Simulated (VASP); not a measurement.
MgGaF5: single point with PBEsol

MgGaF5:

```xyz
7
Lattice="3.7460 -0.0011 -0.5086 0.0010 2.9454 0.0005 -0.8951 -0.0009 7.6423" Properties=species:S:1:pos:R:3 pbc="T T T"
Mg    1.6640    1.4816   -0.7704
Ga   -0.6569    0.0091    3.3050
F    -0.8247    1.4820    2.0828
F    -0.4881    1.4815    4.5278
F     1.2161    0.0085    3.0507
F     1.5223    0.0079    5.8843
F     0.9098    0.0090    0.2169
```

* Program: VASP 6.6.1
* Task: single point
* Functional: PBEsol
* Potentials or basis: VASP PAW PBE potentials, release 64 (Mg, Ga_d, F)
* Cutoff: 520 eV
* k mesh: 6 × 6 × 4
* Occupations: fermi-dirac, width 0.05 eV
* Spin: no spin polarisation
* Dipole correction: no
* Further INCAR settings: ALGO = Normal; EDIFF = 1e-07; NBANDS = 34

```json
{
 "Pressure": "0.0 GPa",
 "Largest force": "0.095 eV/Å",
 "Band gap on the k mesh": "3.55 eV (least direct gap 3.83 eV)"
}
```

Forces in eV/Å, atoms in the order of the input:
```
Mg   0.000  0.000  0.000
Ga  -0.001  0.000  0.000
F   -0.017  0.000 -0.093
F    0.018  0.000  0.093
F    0.000  0.000  0.000
F   -0.011  0.000  0.017
F    0.012  0.000 -0.017
```

Stress tensor (GPa, compression positive):
```
-0.07  0.00  0.01
 0.00  0.31  0.00
 0.01  0.00 -0.14
```

Levels at points of the mesh, in eV from the valence-band top:
| k point | band 22 | band 23 | band 24 | band 25 | band 26 | band 27 | band 28 | band 29 |
| --- | --- | --- | --- | --- | --- | --- | --- | --- |
| (0.00, 0.00, 0.00) | -1.00 | -0.79 | -0.45 | -0.28 | 3.55 | 7.32 | 8.69 | 11.45 |
| (0.50, 0.00, 0.00) | -0.93 | -0.86 | -0.18 | -0.17 | 6.33 | 8.38 | 9.62 | 9.63 |
| (0.00, 0.50, 0.00) | -1.66 | -0.89 | -0.39 | -0.27 | 6.20 | 9.94 | 11.44 | 11.57 |
| (0.50, 0.50, 0.00) | -1.69 | -1.37 | -0.17 | -0.05 | 8.47 | 9.55 | 10.55 | 11.51 |
| (0.00, 0.00, 0.50) | -0.99 | -0.80 | -0.74 | -0.29 | 3.89 | 6.53 | 10.06 | 10.46 |
| (0.50, 0.00, 0.50) | -0.92 | -0.87 | -0.23 | -0.15 | 6.29 | 8.48 | 9.53 | 9.87 |
| (0.00, 0.50, 0.50) | -1.63 | -0.84 | -0.48 | -0.28 | 6.19 | 10.41 | 10.55 | 11.38 |
| (0.50, 0.50, 0.50) | -1.63 | -1.44 | -0.25 | 0.00 | 8.47 | 10.02 | 10.36 | 10.57 |

It took 2.5 min on 1 thread of Intel(R) Xeon(R) Platinum 8488C (Sapphire Rapids), with other jobs on the host, peak memory 0.31 GiB.

Caveat: the PAW data sets were made with another functional, which shifts forces and pressure a little. A k mesh can miss the band edges.
